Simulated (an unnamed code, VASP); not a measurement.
**Two plane-wave programs on MnAs**

```
CELL_PARAMETERS angstrom
3.71357 0.02053 0.01272
-1.83900 3.23981 0.02599
0.01952 0.05731 5.76027
ATOMIC_POSITIONS crystal
Mn 0.00356 0.99852 0.99267
Mn 0.99235 0.99784 0.50276
As 0.32993 0.66051 0.24784
As 0.67690 0.33763 0.75103
```

Alike in both runs: task single point; functional PBEsol; dispersion D4; k mesh 5 × 5 × 3; collinear spin.

```csv
,VASP,unnamed code
version,VASP 6.6.1,unnamed code
potentials or method,"VASP PAW PBE potentials, release 64 (Mn_pv, As), cutoff 520 eV","plane waves, PAW"
occupations,"methfessel-paxton of order 1, width 0.1 eV",methfessel-paxton of order 1
valence electrons in the cell,36,60
```

```tsv
	VASP	unnamed code	unnamed code less VASP
pressure (GPa)	-10.1	-10.3	-0.19
traceless stress, the component that is largest in VASP (GPa)	-2.35	-2.31	+0.035
rms of the force components (eV/Å)	0.150	0.150	+0.0004
net moment per atom (μB)	1.68	1.68	+0.004
size of the moment on the site where the two differ most (μB)	3.33	3.28	-0.056
```

VASP's potentials were made for PBE, not for PBEsol. Site moments also hang on the region over which each program counts them. Atom by atom the forces differ by 0.001 eV/Å (rms over components). VASP's potentials hold 36 valence electrons a cell and the unnamed code's 60, so a difference there can come from the potentials and not from the codes. The unnamed code's warnings: given moment on shells, stability check not made, stress scf threshold loose.

The k mesh is coarse, so the values compare programs but aren't converged.
